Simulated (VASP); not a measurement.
Input of a VASP 6.6.1 run:

Contents of INCAR:

```
ALGO     = Normal         # electronic algorithm
EDIFF    = 1E-6           # SCF threshold, eV
EDIFFG   = -0.01          # ionic threshold
ENCUT    = 600            # plane-wave cutoff, eV
GGA      = PS             # functional
IBRION   = 2              # ionic algorithm
ISIF     = 3              # what is computed and relaxed
ISMEAR   = -1             # smearing method
LASPH    = T              # aspherical terms in the spheres
LCHARG   = F              # write CHGCAR
LREAL    = F              # projectors in reciprocal space
LWAVE    = F              # write WAVECAR
NELM     = 100            # most SCF steps
NSW      = 100            # ionic steps
PREC     = Accurate       # precision mode
SIGMA    = 0.05           # smearing width, eV
```

Contents of KPOINTS:

```
k-points
0
Gamma
  4 6 6
```

The input POSCAR:

```
Si2Mo
1.0
    3.5827267809      1.9840708567      8.1653505007
   -1.8832247085      1.0112777642      4.1180556696
   -0.0292663073     -2.0416984114      4.1100753502
Si Mo
4 2
Direct
    0.1021016001      0.1571885722      0.2785610673
    0.3989858662      0.7505642993      0.7849831209
    0.6130126880      0.2123719943      0.2285227655
    0.8874664551      0.7589503057      0.7868435587
    0.0004356118     -0.0034482116     -0.0040419403
    0.5053924841      0.0104143830     -0.0383666360
```

Potentials or basis: VASP PAW PBE potentials, release 64 (Si, Mo_sv).

The run is started by

```console
$ cat potpaw_PBE.64/Si/POTCAR potpaw_PBE.64/Mo_sv/POTCAR > POTCAR
$ mpirun -np 1 vasp_std > vasp.out
```

(1) Estimate the relaxed cell.

(2) Estimate the relaxed volume.

## Answers

(1) a = 8.870 Å, b = 4.631 Å, c = 4.630 Å, α = 41.92°, β = 48.86°, γ = 48.87°.

(2) 15.03 Å³/atom.

Caveat: the PAW data sets were made with another functional, which shifts forces and pressure a little.

Cost: the PBEsol cell relaxation behind this (6 atoms in its input) took 1.9 h on one MPI rank of Intel Xeon 6975P-C (Granite Rapids). The host was shared with other jobs, which can slow a run.
